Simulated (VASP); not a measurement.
Set up this calculation in VASP 6.6.1, as the native input.

```
Task                   : single point
Functional             : PBEsol
Potentials or basis    : VASP PAW PBE potentials, release 64 (Ta_pv, O)
Cutoff                 : 520 eV
k mesh                 : 1 × 1 × 1, shifted
Occupations            : fermi-dirac, width 0.01 eV
Spin                   : collinear spin
Starting moments       : [0.0, 0.0, -0.01, 0.0, 0.0, -0.01, -0.01, -0.01, 0.0, 0.01, 0.08, 0.0, 0.0, 0.25, 0.04, 0.0, 0.0, 0.29, 0.2, 0.0, 0.01, 0.01, 0.13, 0.0, -0.02, 0.01, 0.0] μB
Fixed moment           : 1 μB
Dipole correction      : no
Further INCAR settings : ALGO = Normal; EDIFF = 1e-06; NBANDS = 122
```

The structure of Ta7O20 (a cell with a defect) lies in POSCAR:

```
Ta7O20
1.0
    0.0000000000     11.9634190400      3.5705368700
    5.7157003600      0.0000000000      3.5705368700
    5.7157003600     11.9634190400      0.0000000000
Ta O
7 20
Direct
    0.1271977967      0.3566838620      0.7396378836
    0.5931644646      0.8992739190      0.2427615851
    0.4002215920      0.1197629082      0.7610526795
    0.2477418667      0.2492276855      0.3795748745
    0.7783129683      0.7242506898      0.8727281685
    0.1901685004      0.3128017704      0.1255084634
    0.7513633850      0.7452782597      0.6094664428
    0.3653384977      0.6427275827      0.5333334634
    0.8224869018      0.1472997303      0.0689532089
   -0.1830213872      0.5361097365      1.1985861335
    0.6324084421      0.3743826972      0.5319849516
    0.4609962438      0.5544616612      0.1686388802
    0.9380088860      0.0457056025      0.6774225156
   -0.0895025528      1.0761771240      0.4355964194
    0.5154170519      0.4549084516      0.8400396358
    0.4156911836      0.0556894859      0.2980300390
    0.9521035969      0.5605324963      0.8077543404
    0.1109240788      0.5437902283      0.1046342422
    0.5321068967      0.8896959700      0.6976360742
    0.1879268718      0.2912636330      0.5758634784
    0.7134813037      0.8099313637      0.0551247981
    0.2237364867      0.1468583751      1.0096109618
    0.9744740830      0.6975037914      0.3722813875
    0.2564354911      0.1765325676      0.7457615102
    0.8353257278      0.7330486069      0.1621206632
    0.2415735233      0.2893399358      0.2421075771
    0.7971122556      0.6925941805      0.7241901109
```

One way to write it, as run:

INCAR

```
SYSTEM = Ta7O20
PREC = Accurate ; ENCUT = 520
EDIFF = 1E-6 ; ISMEAR = -1
SIGMA = 0.01 ; LREAL = .FALSE.
LASPH = .TRUE. ; NELM = 200
ALGO = Normal ; ISIF = 2
LWAVE = .FALSE. ; LCHARG = .TRUE.
ISPIN = 2 ; MAGMOM = 0 0 -0.01 0 0 -0.01 -0.01 -0.01 0 0.01 0.08 0 0 0.25 0.04 0 0 0.29 0.2 0 0.01 0.01 0.13 0 -0.02 0.01 0
LORBIT = 11 ; NUPDOWN = 1.0
LMAXMIX = 4 ; GGA = PS
LELF = .TRUE. ; LVHAR = .TRUE.
NBANDS = 122 ; GGA_COMPAT = .FALSE.
```

KPOINTS

```
Automatic mesh
0
Gamma
  1 1 1
  0.25 0.25 0.25
```

Potentials or basis: VASP PAW PBE potentials, release 64 (Ta_pv, O).

The run is started by

```console
$ cat potpaw_PBE.64/Ta_pv/POTCAR potpaw_PBE.64/O/POTCAR > POTCAR
$ mpirun -np 1 vasp_std > vasp.out
```

It gave:

The pressure is 0.9 GPa. The largest force is 1.307 eV/Å, the net moment is 1.00 μB per cell and the site moments are Ta +0.00, -0.00, -0.01, -0.04, -0.03 (each value once); O +0.01, -0.00, -0.01, +0.06, +0.00, +0.23, +0.03, +0.25, +0.19, +0.11, +0.02 (each value once) μB. The valence electrons inside the program's atomic spheres are Ta 8.95, 9.09, 9.16, 8.99, 9.02, 9.06, 9.08; O 5.06, 5.07, 4.88, 4.96, 5.08, 5.03, 5.09, 4.93, 5.00, 5.05, 4.95 (each value once).

Caveat: the k points lie up to 0.54 Å⁻¹ apart; the standard files for N, O and F lose accuracy on very short bonds; the PAW data sets were made with another functional, which shifts forces and pressure a little; the total moment is fixed, so each spin has its own Fermi level and the state may be an excited one.

It took 40 min on 1 thread of Oxide Virtual Turin-like Processor, with other jobs on the host, peak memory 1.4 GiB.
